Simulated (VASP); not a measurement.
A run of VASP 6.6.1:

File INCAR:

```
  PREC = Accurate
  ENCUT = 600
  EDIFF = 1E-6
  ISMEAR = -1
  SIGMA = 0.05
  LREAL = F
  LASPH = T
  NELM = 120
  ALGO = Normal
  ISIF = 2
  LWAVE = F
  LCHARG = F
  GGA = PS
  NBANDS = 11
  GGA_COMPAT = F
```

KPOINTS

```
Automatic mesh
0
Gamma
  8 8 8
```

File POSCAR:

```
MgSe
1.0
    0.0000000000      2.7072075025      2.7072075025
    2.7072075025      0.0000000000      2.7072075025
    2.7072075025      2.7072075025      0.0000000000
Se Mg
1 1
Direct
    0.5000000000      0.5000000000      0.5000000000
    0.0000000000      0.0000000000      0.0000000000
```

Potentials or basis: VASP PAW PBE potentials, release 64 (Se, Mg).

Command:

```console
$ cat potpaw_PBE.64/Se/POTCAR potpaw_PBE.64/Mg/POTCAR > POTCAR
$ mpirun -np 1 vasp_std > vasp.out
```

Hardware: 1 thread of Intel Xeon 8259CL, on a shared host.

Q: How long does it take, and how much memory?

A: It took 24 s on 1 thread of Intel Xeon 8259CL (shared host), peak memory 0.18 GiB. Counts: scf iterations 12, k points 29.
